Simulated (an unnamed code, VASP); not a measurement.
**One calculation of Ta2Bi2O, two programs**

INCAR

```
SYSTEM = Ta2Bi2O
PREC = Accurate
ENCUT = 600
EDIFF = 1E-6
ISMEAR = 0
SIGMA = 0.1
LREAL = .False.
LASPH = .True.
NELM = 80
ALGO = Normal
ISIF = 3
LWAVE = .False.
LCHARG = .False.
GGA = PE
IBRION = 2
NSW = 90
EDIFFG = -0.04
```

KPOINTS

```
Automatic mesh
0
Gamma
  6 6 2
  0 0 0
```

POSCAR

```
Ta2Bi2O
1.0
    4.2311517000      0.0000000000      0.0000000000
   -2.1155758500      3.6642848600      0.0000000000
    0.0000000000      0.0000000000      7.6999560300
Ta Bi O
2 2 1
Direct
    0.0000000000      0.0000000000      0.3595722300
    0.0000000000      0.0000000000      0.0762660300
    0.3333333300      0.6666666700      0.7877436000
    0.6666666700      0.3333333300      0.7877436000
    0.0000000000      0.0000000000      0.7187254700
```

Input for the unnamed code:

```yaml
crystal:
  lattice:
    - [4.2311517, 0.0, 0.0]
    - [-2.11557585, 3.66428486, 0.0]
    - [0.0, 0.0, 7.69995603]
  atoms:
    - { symbol: Ta, position: [0.0, 0.0, 0.35957223] }
    - { symbol: Ta, position: [0.0, 0.0, 0.07626603] }
    - { symbol: Bi, position: [0.33333333, 0.66666667, 0.7877436] }
    - { symbol: Bi, position: [0.66666667, 0.33333333, 0.7877436] }
    - { symbol: O, position: [0.0, 0.0, 0.71872547] }
basis:
  ecutwfc: 420
kpoints:
  mp_grid: { grid: [6, 6, 2] }
hamiltonian:
  xc: pbe
scf:
  occupations: { method: gaussian, width: 0.1 }
  lower_state_search: "off"
output:
  forces: true
  stress: true
  eigenvalues: true
relax:
  adjacent_minimum: "off"
  f_tol: 0.04
  max_steps: 70
  cell: { stress_tol: 0.4 }
```

Alike in both runs: task relaxation of cell and atoms; functional PBE; k mesh 6 × 6 × 2; occupations gaussian, width 0.1 eV; no spin polarisation.

|  | VASP | unnamed code |
| --- | --- | --- |
| version | VASP 6.6.1 | unnamed code |
| potentials or method | VASP PAW PBE potentials, release 64 (Ta_pv, Bi_d, O), cutoff 600 eV | scalar-relativistic, plane waves, PAW |
| valence electrons in the cell | 58 | 62 |

|  | VASP | unnamed code | unnamed code less VASP |
| --- | --- | --- | --- |
| gap on the k mesh at the Fermi level, each at its own relaxed structure (eV) | none | none | - |
| relaxed volume (Å³/atom) | 30.67 | 30.83 | +0.166 |
| relaxed length of the cell vector where the two differ most in proportion (Å) | 5.240 | 5.257 | +0.0171 |

A gap of «none» marks a metal or a gap that the smearing closes. VASP's potentials hold 58 valence electrons a cell and the unnamed code's 62, so a difference there can come from the potentials and not from the codes.

The k mesh is coarse, so the values compare programs but aren't converged. Spin-orbit coupling is off throughout. Noted on VASP's run: the volume moved by over 15 %.

How long it took:

- unnamed code: 238 s of wall time on 1 thread of an AMD EPYC (Zen 3), started by `dft run input.yaml --threads 1 --pin off --max-ram 2560MiB --backend cpu --events-out ev --progress --plain --runs-dir out`.

Each run was timed once on a host shared with other jobs, which can slow it. The unnamed code's time covers its whole relaxation, of 22 steps. The unnamed code was a development build.
